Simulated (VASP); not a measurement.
## AlNi3: single point with PBE

Crystal: AlNi3.

```
Al Ni
1.0
     0.00000    2.83500    2.83500
     2.83500    0.00000    2.83500
     2.83500    2.83500    0.00000
Al Ni
1 3
Direct
  0.50000 0.50000 0.50000
  0.25000 0.25000 0.25000
  0.00000 0.00000 0.00000
  0.75000 0.75000 0.75000
```

```
Program                : VASP 6.6.1
Task                   : single point
Functional             : PBE
Potentials or basis    : VASP PAW PBE potentials, release 64 (Al, Ni)
Cutoff                 : 520 eV
k mesh                 : 6 × 6 × 6
Occupations            : gaussian, width 0.1 eV
Spin                   : collinear spin, ferrimagnetic start
Starting moments       : [0.0, 2.0, -2.0, 2.0] μB
Dipole correction      : no
Further INCAR settings : ALGO = Normal; EDIFF = 1e-06; NBANDS = 28
```

```json
{
  "Pressure": "0.2 GPa",
  "Net moment": "0.00 μB per cell",
  "Valence electrons inside the program's atomic spheres": "Al 0.80; Ni 9.39, 9.34 (each value once)"
}
```

Levels at points of the mesh, in eV from the Fermi level:
Spin up:
```tsv
k point	band 14	band 15	band 16	band 17	band 18	band 19
(0.00, 0.00, 0.00)	-0.48	-0.45	-0.45	5.41	5.41	5.41
(0.50, 0.00, 0.00)	-0.56	-0.40	-0.40	-0.09	4.32	4.32
(0.50, 0.50, 0.00)	-0.66	-0.51	-0.32	-0.28	-0.28	0.01
```
Spin down:
```tsv
k point	band 14	band 15	band 16	band 17	band 18	band 19
(0.00, 0.00, 0.00)	-0.48	-0.45	-0.45	5.41	5.41	5.41
(0.50, 0.00, 0.00)	-0.56	-0.40	-0.40	-0.09	4.32	4.32
(0.50, 0.50, 0.00)	-0.66	-0.51	-0.32	-0.28	-0.28	0.01
```

It took 24 s on 1 thread of Intel(R) Xeon(R) 6975P-C (Granite Rapids), with other jobs on the host, peak memory 0.19 GiB.

Caveat: the moments typed at the start vanished in this run.
